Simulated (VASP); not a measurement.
Write the native input for VASP 6.6.1 that does the following.

- Task: relaxation of cell and atoms
- Functional: LDA
- Potentials or basis: VASP PAW LDA potentials, release 64 (Ge_d, S)
- Cutoff: 500 eV
- k mesh: 4 × 8 × 6
- Occupations: gaussian, width 0.02 eV
- Spin: no spin polarisation
- Dipole correction: no
- Further INCAR settings: ALGO = Normal; EDIFF = 1e-07; IBRION = 2; EDIFFG = -0.005; NSW = 70; ISIF = 3

The structure of GeS lies in POSCAR:

```
GeS
1.0
   10.6563156435      0.0000000000      0.0000000000
    0.0000000000      3.6793767042      0.0000000000
    0.0000000000      0.0000000000      4.3580862059
Ge S
4 4
Direct
    0.1244538396      0.2500000000      0.1352405827
    0.3755461604      0.7500000000      0.6352405827
    0.6244538396      0.2500000000      0.3647594173
    0.8755461604      0.7500000000      0.8647594173
    0.8493944104      0.2500000000      0.4949234723
    0.6506055896      0.7500000000     -0.0050765277
    0.3493944104      0.2500000000      1.0050765277
    0.1506055896      0.7500000000      0.5050765277
```

These files were run (other wordings do the same):

INCAR

```
SYSTEM = GeS
  PREC = Accurate
  ENCUT = 500
  EDIFF = 1E-7
  ISMEAR = 0
  SIGMA = 0.02
  LREAL = .FALSE.
  LASPH = .TRUE.
  NELM = 120
  ALGO = Normal
  ISIF = 3
  LWAVE = .FALSE.
  LCHARG = .FALSE.
  GGA = CA
  IBRION = 2
  NSW = 70
  EDIFFG = -0.005
  GGA_COMPAT = .FALSE.
  NELMIN = 4
```

KPOINTS

```
regular mesh
0
G
  4 8 6
  0 0 0
```

Potentials or basis: VASP PAW LDA potentials, release 64 (Ge_d, S).

Run with:

```sh
$ cat potpaw_LDA.64/Ge_d/POTCAR potpaw_LDA.64/S/POTCAR > POTCAR
$ mpirun -np 1 vasp_std > vasp.out
```

Results of the run:

```yaml
Relaxed_volume: 18.97 Å³/atom
Relaxed_cell: a = 10.187 Å, b = 3.638 Å, c = 4.094 Å, α = 90.00°, β = 90.00°, γ = 90.00°
Space_group_after_relaxing_to_0.1_Å: Pnma (No. 62)
Energy_gained_by_relaxing: 31.1 meV/atom
Ionic_steps: 30
Pressure_after_relaxing: 0.0 GPa
Band_gap_on_the_k_mesh: 0.70 eV (least direct gap 1.00 eV)
```

Wall time 2.7 h on 1 thread of Oxide Virtual Turin-like Processor (shared host), peak memory 0.4 GiB.
